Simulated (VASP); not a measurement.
# NdS5 (F-43m) in VASP: notebook

Runs on NdS5. Level: PBE. Tasks: single point, relaxation of cell and atoms.

Everything below comes from runs of VASP 6.6.1. Logs are shortened: lines on timing, memory, paths and dates and some standing lists are left out, and cuts for length are marked.

**1. The cell of the first run**

The structure is cubic, space group F-43m (No. 216). The conventional cell has a = 7.617 Å, b = 7.617 Å, c = 7.617 Å, α = 90.00°, β = 90.00°, γ = 90.00°. Nd (site symmetry -43m) has 16 S at 3.16 to 3.30 Å within 4.2 Å. S (site symmetry -43m) has 12 S at 3.15 Å and 4 Nd at 3.30 Å within 4.2 Å. Within 3.5 Å of S (site symmetry 3m) lie 9 S at 2.66 to 3.15 Å and 3 Nd at 3.16 Å.

**2. Single point, PBE**

File INCAR:

```
SYSTEM = NdS5
PREC = Accurate ; ENCUT = 520
EDIFF = 1E-6 ; ISMEAR = 0
SIGMA = 0.1 ; LREAL = .FALSE.
LASPH = .TRUE. ; NELM = 60
ALGO = Normal ; ISIF = 2
LWAVE = .FALSE. ; LCHARG = .FALSE.
GGA = PE ; NBANDS = 31
```

File KPOINTS:

```
regular mesh
0
G
  4 4 4
  0 0 0
```

File POSCAR:

```
NdS5
1.0
    0.0000000000      3.8082524325      3.8082524325
    3.8082524325      0.0000000000      3.8082524325
    3.8082524325      3.8082524325      0.0000000000
Nd S
1 5
Direct
    0.0000000000      0.0000000000      0.0000000000
    0.2500000000      0.2500000000      0.2500000000
    0.6234832094      0.1295503718      0.6234832094
    0.6234832094      0.6234832094      0.1295503718
    0.6234832094      0.6234832094      0.6234832094
    0.1295503718      0.6234832094      0.6234832094
```

Potentials or basis: VASP PAW PBE potentials, release 64 (Nd, S).

On the command line:

```sh
> cat potpaw_PBE.64/Nd/POTCAR potpaw_PBE.64/S/POTCAR > POTCAR
> mpirun -np 1 vasp_std > vasp.out
```

OUTCAR:

```text
SYSTEM = NdS5
   PREC = Accurate
   ENCUT = 520
   EDIFF = 1E-6
   ISMEAR = 0
   LREAL = .FALSE.
   LASPH = .TRUE.
   NELM = 60
   ISIF = 2
   GGA = PE

 ion  position               nearest neighbor table
   1  0.000  0.000  0.000-   4 3.16   4 3.16   3 3.16   6 3.16   5 3.16   6 3.16   3 3.16   5 3.16
                             6 3.16   5 3.16   4 3.16   3 3.16
   2  0.250  0.250  0.250-
   3  0.623  0.130  0.623-   4 2.66   5 2.66   6 2.66   6 2.73   4 2.73   5 2.73   1 3.16   1 3.16
                             1 3.16
   4  0.623  0.623  0.130-   3 2.66   5 2.66   6 2.66   3 2.73   6 2.73   5 2.73   1 3.16   1 3.16
                             1 3.16
   5  0.623  0.623  0.623-   3 2.66   4 2.66   6 2.66   6 2.73   3 2.73   4 2.73   1 3.16   1 3.16
                             1 3.16
   6  0.130  0.623  0.623-   3 2.66   4 2.66   5 2.66   3 2.73   4 2.73   5 2.73   1 3.16   1 3.16
                             1 3.16

  LATTYP: Found a face centered cubic cell.
 ALAT       =     7.6165048650

  Lattice vectors:

 A1 = (   0.0000000000,   3.8082524325,   3.8082524325)
 A2 = (   3.8082524325,   0.0000000000,   3.8082524325)
 A3 = (   3.8082524325,   3.8082524325,   0.0000000000)

Analysis of symmetry for initial positions (statically):
=====================================================================
 Subroutine PRICEL returns:
 Original cell was already a primitive cell.

 Routine SETGRP: Setting up the symmetry group for a
 face centered cubic supercell.

 Subroutine GETGRP returns: Found 24 space group operations
 (whereof 24 operations were pure point group operations)
 out of a pool of 48 trial point group operations.

The static configuration has the point symmetry T_d .

Analysis of symmetry for dynamics (positions and initial velocities):
=====================================================================
 Subroutine PRICEL returns:
 Original cell was already a primitive cell.

 Routine SETGRP: Setting up the symmetry group for a
 face centered cubic supercell.

 Subroutine GETGRP returns: Found 24 space group operations
 (whereof 24 operations were pure point group operations)
 out of a pool of 48 trial point group operations.

The dynamic configuration has the point symmetry T_d .

 Subroutine INISYM returns: Found 24 space group operations
 (whereof 24 operations are pure point group operations),
 and found     1 'primitive' translations

----------------------------------------------------------------------------------------

[... 86 lines left out ...]
   NSW    =      0    number of steps for IOM
   IBRION =     -1    ionic relax: 0-MD 1-quasi-New 2-CG
   NFREE  =      0    steps in history (QN), initial steepest desc. (CG)
   ISIF   =      2    stress and relaxation
   ISYM   =      2    0-nonsym 1-usesym 2-fastsym
   POTIM  = 0.5000    time-step for ionic-motion
   TEBEG  =    0.0;   TEEND  =   0.0 temperature during run
   PSTRESS=    0.0 pullay stress
   NELECT =      44.0000    total number of electrons
   NUPDOWN=      -1.0000    fix difference up-down
   EMIN   =  10.00;   EMAX   =-10.00  energy-range for DOS
   EFERMI =   0.00;   METHOD = LEGACY
   ISMEAR =     0;   SIGMA  =   0.10  broadening in eV -4-tet -1-fermi 0-gaus
   EFERMI_NEDOS =   21; number of points for ismear=-14 and -15
   IALGO  =     38    algorithm
   IMIX   =      4    mixing-type and parameters
     AMIX     =   0.40;   BMIX     =  1.00
     AMIX_MAG =   1.60;   BMIX_MAG =  1.00
  volume/ion in A,a.u.               =      18.41       124.24
  Fermi-wavevector in a.u.,A,eV,Ry     =   1.204546  2.276262 19.741110  1.450931
  Thomas-Fermi vector in A             =   2.340268
   LORBIT       =      0    0 simple, 1 ext, 2 COOP (PROOUT), +10 PAW based schemes
   GGA     = PE    functional components
   LHFCALC =     F    Hartree Fock is set to
   AEXX    =    0.0000 exact exchange contribution
   IVDW    =     0    specifies the selected vdW correction
   LEPSILON=     F    determine dielectric tensor
   LRPA    =     F    only Hartree local field effects (RPA)
 non-spin polarized calculation
 Gauss-broadening in eV      SIGMA  =   0.10
  energy-cutoff  :      520.00
  volume of cell :      110.46
 maximum number of plane-waves:      2996
   NGX = 21   NGY = 21   NGZ = 21

 number of electron      44.0000005 magnetization

 Free energy of the ion-electron system (eV)
  ---------------------------------------------------
  ext. energy  EPLUGINS =         0.00000000
  ---------------------------------------------------
  free energy    TOTEN  =       -26.00453335 eV

  energy without entropy =      -25.92528103  energy(sigma->0) =      -25.96490719

 E-fermi :   6.6407     XC(G=0): -10.8741

 val. band max:        6.6079758771   @ k =   0.5000   0.0000   0.0000
 cond. band min:       6.6651761868   @ k =  -0.2500   0.5000   0.2500
 fundamental gap:      0.0572003097
 Fermi energy:         6.6406554333

 k-point     1 :       0.0000    0.0000    0.0000
  band No.  band energies     occupation
      1     -30.2938      2.00000
      2     -11.5258      2.00000
      3     -11.5258      2.00000
      4     -11.5258      2.00000
      5      -9.3377      2.00000
      6      -5.0711      2.00000
[... 261 lines left out ...]
     30       7.2968      0.00000
     31       7.3260      0.00000

------------------------ aborting loop because EDIFF is reached ----------------------------------------

  FORCE on cell =-STRESS in cart. coord.  units (eV):
  Direction    XX          YY          ZZ          XY          YZ          ZX
  --------------------------------------------------------------------------------------
  -------------------------------------------------------------------------------------
  Total       -2.8000142     -2.8000142     -2.8000142      0.0000000     -0.0000000      0.0000000
  in kB      -40.6128654    -40.6128654    -40.6128654      0.0000000     -0.0000000      0.0000000
  external PRESSURE =     -40.6128654 kB  Pullay stress =       0.0000000 kB

 VOLUME and BASIS-vectors are now :
 -----------------------------------------------------------------------------
  energy-cutoff  :      520.00
  volume of cell :      110.46
      direct lattice vectors                 reciprocal lattice vectors
     0.000000000  3.808252432  3.808252432    -0.131293818  0.131293818  0.131293818
     3.808252432  0.000000000  3.808252432     0.131293818 -0.131293818  0.131293818
     3.808252432  3.808252432  0.000000000     0.131293818  0.131293818 -0.131293818

 POSITION                                       TOTAL-FORCE (eV/Angst)
 -----------------------------------------------------------------------------------
      0.00000      0.00000      0.00000         0.000000      0.000000      0.000000
      1.90413      1.90413      1.90413         0.000000      0.000000      0.000000
      2.86774      4.74876      2.86774        -0.155931      0.155931     -0.155931
      2.86774      2.86774      4.74876        -0.155931     -0.155931      0.155931
      4.74876      4.74876      4.74876         0.155931      0.155931      0.155931
      4.74876      2.86774      2.86774         0.155931     -0.155931     -0.155931
 -----------------------------------------------------------------------------------
    total drift:                               -0.000000     -0.000000     -0.000000

  FREE ENERGIE OF THE ION-ELECTRON SYSTEM (eV)
  ---------------------------------------------------
  free  energy   TOTEN  =       -26.0045333543 eV

  energy  without entropy=      -25.9252810316  energy(sigma->0) =      -25.96490719
```

Wall time 98 s (1 thread of Intel Xeon Platinum 8559C (Emerald Rapids), shared host); peak memory 0.26 GiB.

What came out:

* Free energy: -26.0045 eV
* Pressure: -4.1 GPa
* Largest force: 0.270 eV/Å
* Band gap on the k mesh: zero (band 22 reaches 6.80 eV, above the bottom of band 23 at 6.67 eV)

Forces on the atoms (eV/Å):
```
Nd   0.000  0.000  0.000
S    0.000  0.000  0.000
S   -0.156  0.156 -0.156
S   -0.156 -0.156  0.156
S    0.156  0.156  0.156
S    0.156 -0.156 -0.156
```

Levels at points of the mesh, in eV from the Fermi level:
| k point | band 19 | band 20 | band 21 | band 22 | band 23 | band 24 | band 25 | band 26 |
| --- | --- | --- | --- | --- | --- | --- | --- | --- |
| (0.00, 0.00, 0.00) | -0.09 | -0.09 | -0.09 | 0.16 | 0.16 | 0.16 | 0.19 | 1.26 |
| (0.50, 0.00, 0.00) | -1.06 | -0.23 | -0.23 | -0.03 | 0.10 | 0.10 | 0.14 | 0.27 |
| (0.50, 0.50, 0.00) | -2.09 | -0.98 | -0.61 | -0.61 | 0.06 | 0.06 | 0.12 | 0.25 |

Caveat: spin-orbit coupling is left out, which moves the levels of the heavy elements; the run has no spin polarisation; without U or exact exchange the f levels are misplaced, which can close gaps and shift moments and volumes. Spin polarisation is off, so any magnetic state and its effect on volume and gap are missing.

**3. Single point, PBE**

This run uses another cell than the first one, of 22.92 Å³/atom, 1.245 times its volume.

File INCAR:

```
SYSTEM = NdS5
PREC = Accurate
ENCUT = 520
EDIFF = 1E-7
ISMEAR = 0
SIGMA = 0.1
LREAL = .FALSE.
LASPH = .TRUE.
NELM = 60
ALGO = Normal
ISIF = 2
LWAVE = .FALSE.
LCHARG = .FALSE.
GGA = PE
NBANDS = 31
```

KPOINTS is that of step 2.

File POSCAR:

```
NdS5
1.0
    0.0000000000      4.0970519400      4.0970519400
    4.0970519400      0.0000000000      4.0970519400
    4.0970519400      4.0970519400      0.0000000000
Nd S
1 5
Direct
    0.0000000000      0.0000000000      0.0000000000
    0.2500000000      0.2500000000      0.2500000000
    0.6237722100      0.1286833600      0.6237722100
    0.6237722100      0.6237722100      0.1286833600
    0.6237722100      0.6237722100      0.6237722100
    0.1286833600      0.6237722100      0.6237722100
```

Potentials or basis: VASP PAW PBE potentials, release 64 (Nd, S).

On the command line:

```sh
> cat potpaw_PBE.64/Nd/POTCAR potpaw_PBE.64/S/POTCAR > POTCAR
> mpirun -np 1 vasp_std > vasp.out
```

It took 2.3 min on 1 thread of Intel Xeon Platinum 8559C (Emerald Rapids), shared host; peak memory 0.32 GiB.

Results (log left out):

```
Free energy            : -24.4556 eV
Pressure               : -12.3 GPa
Largest force          : 0.126 eV/Å
Band gap on the k mesh : zero (band 22 reaches 4.30 eV, above the bottom of band 23 at 4.21 eV)
```

Forces on the atoms (eV/Å):
```
Nd   0.000  0.000  0.000
S    0.000  0.000  0.000
S   -0.073  0.073 -0.073
S   -0.073 -0.073  0.073
S    0.073  0.073  0.073
S    0.073 -0.073 -0.073
```

Levels at points of the mesh, in eV from the Fermi level:
```tsv
k point	band 19	band 20	band 21	band 22	band 23	band 24	band 25	band 26
(0.00, 0.00, 0.00)	-0.05	-0.05	-0.05	0.13	0.13	0.13	0.15	0.84
(0.50, 0.00, 0.00)	-0.79	-0.12	-0.12	-0.01	0.08	0.08	0.11	0.21
(0.50, 0.50, 0.00)	-1.60	-0.56	-0.32	-0.32	0.06	0.06	0.11	0.18
```

Caveat: spin-orbit coupling is left out, which moves the levels of the heavy elements; the run has no spin polarisation; without U or exact exchange the f levels are misplaced, which can close gaps and shift moments and volumes.

**4. Relaxation of cell and atoms, PBE**

This run uses another cell than the first one, of 22.92 Å³/atom, 1.245 times its volume.

File INCAR:

```
PREC     = Accurate       # precision mode
ENCUT    = 600            # plane-wave cutoff, eV
EDIFF    = 1E-6           # SCF threshold, eV
ISMEAR   = 0              # smearing method
SIGMA    = 0.1            # smearing width, eV
LREAL    = F              # projectors in reciprocal space
LASPH    = T              # aspherical terms in the spheres
NELM     = 80             # most SCF steps
ALGO     = Normal         # electronic algorithm
ISIF     = 3              # what is computed and relaxed
LWAVE    = F              # write WAVECAR
LCHARG   = F              # write CHGCAR
GGA      = PE             # functional
IBRION   = 2              # ionic algorithm
NSW      = 90             # ionic steps
EDIFFG   = -0.04          # ionic threshold
```

File KPOINTS:

```
regular mesh
0
Gamma
  4 4 4
```

POSCAR is that of step 3.

On the command line:

```sh
> cat potpaw_PBE.64/Nd/POTCAR potpaw_PBE.64/S/POTCAR > POTCAR
> mpirun -np 1 vasp_std > vasp.out
```

Run time: 14 min. Hardware: 1 thread of Intel Xeon Platinum 8559C (Emerald Rapids), shared host; peak memory 0.37 GiB.

It converged, with:

* Free energy: -26.1145 eV
* Relaxed volume: 17.36 Å³/atom
* Relaxed cell: a = 5.281 Å, b = 5.281 Å, c = 5.281 Å, α = 60.00°, β = 60.00°, γ = 60.00°
* Space group after relaxing (to 0.05 Å): F-43m (No. 216)
* Energy gained by relaxing: 276.5 meV/atom
* Ionic steps: 7
* Pressure after relaxing: 0.2 GPa
* Largest force after relaxing: 0.021 eV/Å
* Band gap on the k mesh: zero (band 22 reaches 7.55 eV, above the bottom of band 23 at 7.39 eV)

Forces in eV/Å, atoms in the order of the input:
```
Nd   0.000  0.000  0.000
S    0.000  0.000  0.000
S   -0.012  0.012 -0.012
S   -0.012 -0.012  0.012
S    0.012  0.012  0.012
S    0.012 -0.012 -0.012
```

Step by step:
| step | energy change (eV) | largest force (eV/Å) | pressure (GPa) | volume (Å³) |
| --- | --- | --- | --- | --- |
| 1 | 0.0000 | 0.1260 | -12.13 | 137.54 |
| 2 | -1.6441 | 0.2030 | -1.32 | 105.82 |
| 3 | -1.6516 | 0.2068 | 0.00 | 104.12 |
| 4 | -1.6512 | 0.2083 | 0.65 | 103.52 |
| 5 | -1.6571 | 0.0849 | -0.50 | 104.58 |
| 6 | -1.6571 | 0.0833 | -0.34 | 104.59 |
| 7 | -1.6589 | 0.0207 | 0.20 | 104.14 |

Final structure:
```
Nd S
1.0
     0.00000    3.73417    3.73417
     3.73417    0.00000    3.73417
     3.73417    3.73417    0.00000
Nd S
1 5
Direct
  0.00000 0.00000 0.00000
  0.25000 0.25000 0.25000
  0.62544 0.12367 0.62544
  0.62544 0.62544 0.12367
  0.62544 0.62544 0.62544
  0.12367 0.62544 0.62544
```

Levels at points of the mesh, in eV from the Fermi level:
```tsv
k point	band 19	band 20	band 21	band 22	band 23	band 24	band 25	band 26
(0.00, 0.00, 0.00)	-0.11	-0.11	-0.11	0.17	0.17	0.17	0.19	1.41
(0.50, 0.00, 0.00)	-1.07	-0.28	-0.28	-0.05	0.11	0.11	0.15	0.29
(0.50, 0.50, 0.00)	-2.36	-1.08	-0.69	-0.69	0.06	0.06	0.12	0.27
```

Caveat: the electronic state changed during the relaxation; the volume moved by over 15 % at a fixed basis, so the end points are rough; spin-orbit coupling is left out, which moves the levels of the heavy elements; the run has no spin polarisation; without U or exact exchange the f levels are misplaced, which can close gaps and shift moments and volumes. With open d or f shells a metallic result of PBE can be an artefact of self-interaction; +U or a hybrid may open a gap.

[end of part 1 of 2]
